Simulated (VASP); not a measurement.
The system is TaTe.

```
Ta Te
1.0
     3.61695    0.00000    0.00000
     0.00000    3.61695    0.00000
     0.00000    0.00000    3.61695
Ta Te
1 1
Direct
  0.00000 0.00000 0.00000
  0.50000 0.50000 0.50000
```

* Program: VASP 6.6.1
* Task: relaxation of cell and atoms
* Functional: RPBE
* Dispersion: D3(BJ)
* Potentials or basis: VASP PAW PBE potentials, release 64 (Ta_pv, Te)
* Cutoff: 500 eV
* k mesh: 7 × 7 × 7
* Occupations: fermi-dirac, width 0.05 eV
* Spin: no spin polarisation

At the start: pressure -45.7 GPa; volume 23.66 Å³/atom.

Question: Where does the relaxation end?

Answer: Over 10 steps the energy falls by 1547.2 meV/atom and the volume is 16.08 Å³/atom (-32.0 %); space group Pm-3m (No. 221, to 0.05 Å).

Step by step:
| step | energy change (eV) | largest force (eV/Å) | pressure (GPa) | volume (Å³) |
| --- | --- | --- | --- | --- |
| 1 | 0.0000 | 0.0000 | -45.73 | 47.32 |
| 2 | 28.0542 | 0.0000 | 1117.86 | 14.50 |
| 3 | -1.4476 | 0.0000 | -41.74 | 42.08 |
| 4 | -2.3049 | 0.0000 | -34.03 | 38.50 |
| 5 | -2.9257 | 0.0000 | 24.65 | 29.82 |
| 6 | -3.0848 | 0.0000 | -4.98 | 32.77 |
| 7 | -3.0943 | 0.0000 | -0.48 | 32.22 |
| 8 | -3.0932 | 0.0000 | 1.82 | 31.95 |
| 9 | -3.0868 | 0.0000 | -4.42 | 32.70 |
| 10 | -3.0944 | 0.0000 | 0.02 | 32.16 |

Final structure:
```
Ta Te
1.0
     3.18008    0.00000    0.00000
     0.00000    3.18008    0.00000
     0.00000    0.00000    3.18008
Ta Te
1 1
Direct
  0.00000 0.00000 0.00000
  0.50000 0.50000 0.50000
```

Caveat: the volume moved by over 15 % at a fixed basis, so the end points are rough; the PAW data sets were made with another functional, which shifts forces and pressure a little; pairwise dispersion overbinds metals, which lowers pressure and volume.

Run time: the RPBE+D3(BJ) cell relaxation behind this (2 atoms in its input) took 57 s of wall time on one MPI rank of AMD EPYC 9R14 (Zen 4). The command was `mpirun -np 1 vasp_std > vasp.out`. The host was shared, so the time is rough.
